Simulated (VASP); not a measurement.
# MgCdO (P4/mmm) in VASP: relaxation of cell and atoms with PBE

Aim: the relaxation of cell and atoms of MgCdO with PBE.

All numbers are computed with VASP 6.6.1; they aren't measurements. Logs are shortened: lines on timing, memory, paths and dates and some standing lists are left out, and cuts for length are marked.

## (1) The cell of the first run

Symmetry: P4/mmm, No. 123, tetragonal system. Conventional cell: a = 2.884 Å, b = 2.884 Å, c = 5.818 Å, α = 90.00°, β = 90.00°, γ = 90.00°. Within 2.7 Å of Mg (site symmetry 4/mmm) lie 4 O at 2.04 Å. Cd (site symmetry 4/mmm) has 4 Cd at 2.88 Å and 2 O at 2.91 Å and 8 Mg at 3.55 Å within 3.8 Å. Within 2.7 Å of O (site symmetry 4/mmm) lie 4 Mg at 2.04 Å.

The cell was generated, and may not be a known phase.

## (2) Relaxation of cell and atoms, PBE

INCAR reads:

```
SYSTEM = MgCdO
  ALGO = Normal
  EDIFF = 1E-6
  EDIFFG = -0.01
  ENCUT = 600
  GGA = PE
  IBRION = 2
  ISIF = 3
  ISMEAR = 0
  LASPH = .TRUE.
  LCHARG = .FALSE.
  LREAL = .FALSE.
  LWAVE = .FALSE.
  NELM = 100
  NSW = 100
  PREC = Accurate
  SIGMA = 0.1
```

KPOINTS reads:

```
k-points
0
G
  16 16 8
  0 0 0
```

POSCAR reads:

```
MgCdO
1.0
    2.8837722728      0.0000000000      0.0000000000
    0.0000000000      2.8837722728      0.0000000000
    0.0000000000      0.0000000000      5.8182063214
Mg Cd O
1 1 1
Direct
    0.0000000000      0.0000000000      0.0000000000
    0.5000000000      0.5000000000      0.5000000000
    0.5000000000      0.5000000000      0.0000000000
```

Potentials or basis: VASP PAW PBE potentials, release 64 (Mg, Cd, O).

The run is started by

```sh
$ cat potpaw_PBE.64/Mg/POTCAR potpaw_PBE.64/Cd/POTCAR potpaw_PBE.64/O/POTCAR > POTCAR
$ mpirun -np 1 vasp_std > vasp.out
```

OUTCAR:

```text
SYSTEM = MgCdO
   EDIFF = 1E-6
   EDIFFG = -0.01
   ENCUT = 600
   GGA = PE
   IBRION = 2
   ISIF = 3
   ISMEAR = 0
   LASPH = .TRUE.
   LREAL = .FALSE.
   NELM = 100
   NSW = 100
   PREC = Accurate

 ion  position               nearest neighbor table
   1  0.000  0.000  0.000-   3 2.04   3 2.04   3 2.04   3 2.04   2 3.55   2 3.55   2 3.55   2 3.55
                             2 3.55   2 3.55   2 3.55   2 3.55
   2  0.500  0.500  0.500-   1 3.55   1 3.55   1 3.55   1 3.55   1 3.55   1 3.55   1 3.55   1 3.55

   3  0.500  0.500  0.000-   1 2.04   1 2.04   1 2.04   1 2.04

  LATTYP: Found a simple tetragonal cell.
 ALAT       =     2.8837722728
 C/A-ratio  =     2.0175678837

  Lattice vectors:

 A1 = (   2.8837722728,   0.0000000000,   0.0000000000)
 A2 = (   0.0000000000,   2.8837722728,   0.0000000000)
 A3 = (   0.0000000000,   0.0000000000,   5.8182063214)

Analysis of symmetry for initial positions (statically):
=====================================================================
 Subroutine PRICEL returns:
 Original cell was already a primitive cell.

 Routine SETGRP: Setting up the symmetry group for a
 simple tetragonal supercell.

 Subroutine GETGRP returns: Found 16 space group operations
 (whereof 16 operations were pure point group operations)
 out of a pool of 16 trial point group operations.

The static configuration has the point symmetry D_4h.

Analysis of symmetry for dynamics (positions and initial velocities):
=====================================================================
 Subroutine PRICEL returns:
 Original cell was already a primitive cell.

 Routine SETGRP: Setting up the symmetry group for a
 simple tetragonal supercell.

 Subroutine GETGRP returns: Found 16 space group operations
 (whereof 16 operations were pure point group operations)
 out of a pool of 16 trial point group operations.

The dynamic configuration has the point symmetry D_4h.

 Subroutine INISYM returns: Found 16 space group operations
 (whereof 16 operations are pure point group operations),
 and found     1 'primitive' translations

----------------------------------------------------------------------------------------

                                     Primitive cell

  volume of cell :      48.3850

  direct lattice vectors                    reciprocal lattice vectors
     2.883772273  0.000000000  0.000000000     0.346768020  0.000000000  0.000000000
     0.000000000  2.883772273  0.000000000     0.000000000  0.346768020  0.000000000
     0.000000000  0.000000000  5.818206321     0.000000000  0.000000000  0.171874276

  length of vectors
[... 102 lines left out ...]
   IMIX   =      4    mixing-type and parameters
     AMIX     =   0.40;   BMIX     =  1.00
     AMIX_MAG =   1.60;   BMIX_MAG =  1.00
  volume/ion in A,a.u.               =      16.13       108.84
  Fermi-wavevector in a.u.,A,eV,Ry     =   1.219498  2.304517 20.234255  1.487176
  Thomas-Fermi vector in A             =   2.354748
   LORBIT       =      0    0 simple, 1 ext, 2 COOP (PROOUT), +10 PAW based schemes
   GGA     = PE    functional components
   LHFCALC =     F    Hartree Fock is set to
   AEXX    =    0.0000 exact exchange contribution
   IVDW    =     0    specifies the selected vdW correction
   LEPSILON=     F    determine dielectric tensor
   LRPA    =     F    only Hartree local field effects (RPA)
 conjugate gradient relaxation of ions
 non-spin polarized calculation
 Gauss-broadening in eV      SIGMA  =   0.10
  energy-cutoff  :      600.00
  volume of cell :       48.39
 maximum number of plane-waves:      1640
 NGX is ok and might be reduce to    24

--------------------------------------- Ionic step        1  -------------------------------------------

 number of electron      19.9999992 magnetization

 Free energy of the ion-electron system (eV)
  ---------------------------------------------------
  ext. energy  EPLUGINS =         0.00000000
  ---------------------------------------------------
  free energy    TOTEN  =       -11.68209842 eV

  energy without entropy =      -11.67983701  energy(sigma->0) =      -11.68096772

------------------------ aborting loop because EDIFF is reached ----------------------------------------

  FORCE on cell =-STRESS in cart. coord.  units (eV):
  Direction    XX          YY          ZZ          XY          YZ          ZX
  --------------------------------------------------------------------------------------
  -------------------------------------------------------------------------------------
  Total       -0.1819810     -0.1819810      0.2573560      0.0000000      0.0000000      0.0000000
  in kB       -6.0259517     -6.0259517      8.5218491      0.0000000      0.0000000      0.0000000
  external PRESSURE =      -1.1766847 kB  Pullay stress =       0.0000000 kB
[... 98 lines left out ...]
--------------------------------------- Ionic step        4  -------------------------------------------

 number of electron      19.9999996 magnetization

 E-fermi :   3.1772     XC(G=0): -10.0633

 val. band max:        3.1746541356   @ k =   0.1875   0.0000   0.3750
 cond. band min:       3.2257110563   @ k =   0.0000   0.0000   0.2500
 fundamental gap:      0.0510569207
 Fermi energy:         3.1772115231

 k-point     1 :       0.0000    0.0000    0.0000
  band No.  band energies     occupation
      1     -15.7053      2.00000
      2      -6.8424      2.00000
      3      -6.4205      2.00000
      4      -5.4609      2.00000
      5      -5.4609      2.00000
      6      -5.1879      2.00000
      7      -3.3148      2.00000
      8      -2.0771      2.00000
      9       0.2485      2.00000
     10       0.2485      2.00000
     11       4.6090      0.00000
     12       6.6331      0.00000
     13      12.5303      0.00000
     14      14.9095      0.00000
[... 464 lines left out ...]
--------------------------------------- Ionic step        6  -------------------------------------------

 number of electron      19.9999997 magnetization

 Free energy of the ion-electron system (eV)
  ---------------------------------------------------
  ext. energy  EPLUGINS =         0.00000000
  ---------------------------------------------------
  free energy    TOTEN  =       -11.68629331 eV

  energy without entropy =      -11.68436541  energy(sigma->0) =      -11.68532936

 E-fermi :   3.0191     XC(G=0):  -9.9701

 val. band max:        3.0181073824   @ k =   0.0000   0.0000   0.2500
 cond. band min:       3.0477513304   @ k =   0.5000   0.1250   0.5000
 fundamental gap:      0.0296439480
 Fermi energy:         3.0190938402

 k-point     1 :       0.0000    0.0000    0.0000
  band No.  band energies     occupation
      1     -15.7613      2.00000
      2      -6.9651      2.00000
      3      -6.5456      2.00000
      4      -5.5869      2.00000
      5      -5.5869      2.00000
      6      -5.3152      2.00000
      7      -3.4306      2.00000
      8      -2.1095      2.00000
      9       0.1824      2.00000
     10       0.1824      2.00000
     11       4.3713      0.00000
     12       6.3744      0.00000
     13      12.4707      0.00000
     14      14.8033      0.00000
[... 421 lines left out ...]
  FREE ENERGIE OF THE ION-ELECTRON SYSTEM (eV)
  ---------------------------------------------------
  free  energy   TOTEN  =       -11.6862933103 eV

  energy  without entropy=      -11.6843654061  energy(sigma->0) =      -11.68532936

 reached required accuracy - stopping structural energy minimisation
```

CONTCAR:

```text
MgCdO
   1.00000000000000
     2.8721591359782801    0.0000000000000000    0.0000000000000000
    -0.0000000000000000    2.8721591359782801   -0.0000000000000000
     0.0000000000000000    0.0000000000000000    5.9833111912137085
  Mg              Cd              O
     1     1     1
Direct
     0.0000000000000000    0.0000000000000000    1.0000000000000000
     0.5000000000000000    0.5000000000000000    0.5000000000000000
     0.5000000000000000    0.5000000000000000    0.0000000000000000

  0.00000000E+00  0.00000000E+00  0.00000000E+00
  0.00000000E+00  0.00000000E+00  0.00000000E+00
  0.00000000E+00  0.00000000E+00  0.00000000E+00
```

Run time: 5.6 min. Hardware: 1 thread of Intel Xeon 8481C, shared host; peak memory 0.37 GiB.

What came out:

```
Free energy                           : -11.6863 eV
Relaxed volume                        : 16.45 Å³/atom
Relaxed cell                          : a = 2.872 Å, b = 2.872 Å, c = 5.983 Å, α = 90.00°, β = 90.00°, γ = 90.00°
Space group after relaxing (to 0.1 Å) : P4/mmm (No. 123)
Energy gained by relaxing             : 1.4 meV/atom
Ionic steps                           : 6
Pressure after relaxing               : 0.1 GPa
Band gap on the k mesh                : zero (bands 10 and 11 overlap by 3.90 eV)
```

Stress tensor (GPa, compression positive):
```
0.08 0.00 0.00
0.00 0.08 0.00
0.00 0.00 0.00
```

Step by step:
| step | energy change (eV) | largest force (eV/Å) | pressure (GPa) | volume (Å³) |
| --- | --- | --- | --- | --- |
| 1 | 0.0000 | 0.0000 | -0.12 | 48.39 |
| 2 | -0.0014 | 0.0000 | 0.38 | 48.30 |
| 3 | -0.0016 | 0.0000 | 0.65 | 48.26 |
| 4 | -0.0027 | 0.0000 | 0.52 | 48.51 |
| 5 | -0.0042 | 0.0000 | 0.10 | 49.26 |
| 6 | -0.0042 | 0.0000 | 0.05 | 49.36 |

Final structure:
```cif
data_structure
_symmetry_space_group_name_H-M 'P 1'
_symmetry_Int_Tables_number 1
_cell_length_a 2.8722
_cell_length_b 2.8722
_cell_length_c 5.9833
_cell_angle_alpha 90.000
_cell_angle_beta 90.000
_cell_angle_gamma 90.000
_cell_volume 49.36
loop_
_atom_site_label
_atom_site_type_symbol
_atom_site_fract_x
_atom_site_fract_y
_atom_site_fract_z
_atom_site_occupancy
Mg1 Mg 0.00000 0.00000 0.00000 1
Cd1 Cd 0.50000 0.50000 0.50000 1
O1 O 0.50000 0.50000 0.00000 1
```

The gap in the log of VASP goes by the Fermi energy; the results here count the filled bands.